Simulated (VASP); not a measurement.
A run of VASP 6.6.1 is set up as follows.

POSCAR

```
AlN
1.0
    0.0000000000      2.1886758690      2.1886758690
    2.1886758690      0.0000000000      2.1886758690
    2.1886758690      2.1886758690      0.0000000000
Al N
1 1
Direct
    0.0000000000      0.0000000000      0.0000000000
    0.2500000000      0.2500000000      0.2500000000
```

File INCAR.step1:

```
  PREC = Accurate
  ENCUT = 660
  ISMEAR = 0
  SIGMA = 0.02
  LREAL = False
  LASPH = True
  NELM = 120
  NBANDS = 11
  GGA = PE
  ALGO = Normal
  EDIFF = 1E-5
  LWAVE = True
  LCHARG = False
  GGA_COMPAT = False
```

INCAR.step2

```
  PREC = Accurate
  ENCUT = 660
  EDIFF = 1E-6
  ISMEAR = 0
  SIGMA = 0.02
  LREAL = False
  LASPH = True
  NELM = 120
  ALGO = Normal
  ISIF = 2
  LWAVE = False
  LCHARG = False
  METAGGA = R2SCAN
  LMIXTAU = True
  NBANDS = 11
  ISTART = 1
  GGA_COMPAT = False
```

Contents of KPOINTS:

```
regular mesh
0
Gamma
  10 10 10
```

Potentials or basis: VASP PAW PBE potentials, release 64 (Al, N).

Launch:

```sh
$ cat potpaw_PBE.64/Al/POTCAR potpaw_PBE.64/N/POTCAR > POTCAR
$ cp INCAR.step1 INCAR
$ mpirun -np 1 vasp_std > vasp.out
$ cp INCAR.step2 INCAR
$ mpirun -np 1 vasp_std > vasp.out
```

(1) Estimate the band gap on the k mesh.

(2) Predict the pressure.

## Answers

(1) 3.93 eV (least direct gap 4.83 eV).

(2) -1.4 GPa.

Caveat: the PAW data sets were made with another functional, which shifts forces and pressure a little.

Run time: the r2SCAN single point behind this (2 atoms in its input) took 42 s on one MPI rank of Intel Xeon 8481C. The host was shared, so the time is rough.
